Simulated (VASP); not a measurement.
**Hf7O16 (a cell with a defect): single point with r2SCAN**

Hf7O16 (a cell with a defect):

```
Hf O
1.0
    -0.89291    5.21249    5.27760
     4.26871    0.00000    5.27256
     5.16162    5.21249   -0.00503
Hf O
7 16
Direct
  0.44828 0.26017 0.01995
  0.93095 0.77371 0.50673
  0.02650 0.77205 0.93080
  0.50376 0.28658 0.45176
  0.06500 0.22800 0.47785
  0.55721 0.72927 0.97061
  0.98923 0.22642 0.04821
  0.09596 0.86837 0.60762
  0.65912 0.33137 0.08328
  0.09937 0.41490 0.13497
  0.61697 0.93620 0.64694
  0.35079 0.64528 0.92613
  0.85816 0.17439 0.37929
  0.38854 0.12403 0.35234
  0.89926 0.58053 0.86160
  0.30408 0.01516 0.05967
  0.82716 0.51140 0.55565
  0.06377 0.11946 0.79713
  0.54995 0.60734 0.27957
  0.19572 0.48918 0.46065
  0.70602 0.96766 0.96138
  0.41858 0.34313 0.72970
  0.95955 0.87811 0.19078
```

```yaml
Program: VASP 6.6.1
Task: single point
Functional: r2SCAN
Potentials_or_basis: VASP PAW PBE potentials, release 64 (Hf_pv, O)
Cutoff: 580 eV
k_mesh: 1 × 1 × 1, shifted
Occupations: fermi-dirac, width 0.01 eV
Spin: no spin polarisation
```

```json
{"Largest force": "0.518 eV/Å"}
```

Forces in eV/Å, atoms in the order of the input:
```
Hf   0.022  0.130  0.116
Hf   0.103 -0.012 -0.073
Hf   0.035 -0.085  0.173
Hf   0.083  0.116  0.084
Hf   0.034  0.207 -0.011
Hf  -0.112 -0.046  0.164
Hf   0.069 -0.116 -0.202
O    0.251 -0.161 -0.174
O   -0.086 -0.088 -0.005
O   -0.224  0.011 -0.014
O   -0.168  0.117 -0.030
O    0.177  0.221 -0.089
O   -0.160  0.004  0.150
O    0.236 -0.355  0.294
O    0.186  0.026 -0.066
O   -0.126 -0.047  0.130
O   -0.187  0.113  0.244
O    0.024 -0.099 -0.047
O   -0.002 -0.112 -0.317
O   -0.117 -0.081 -0.170
O    0.010 -0.018 -0.155
O   -0.063  0.173 -0.062
O    0.013  0.100  0.061
```

Levels at points of the mesh, in eV from the Fermi level:
```
           k point  band 81  band 82  band 83  band 84  band 85  band 86  band 87  band 88
(0.25, 0.25, 0.25)    -0.38    -0.28    -0.13    -0.05     0.09     5.25     5.33     5.45
```

Wall time 10 min on 1 thread of Intel(R) Xeon(R) Processor (Emerald Rapids) (shared host), peak memory 0.51 GiB.

Caveat: the k points lie up to 0.55 Å⁻¹ apart; the cell carries a net charge on a neutralising background, which shifts energy and pressure; the cell is charged against a uniform background, so pressure and absolute levels hang on convention; the PAW data sets were made with another functional, which shifts forces and pressure a little; spin-orbit coupling is left out, which moves the levels of the heavy elements.
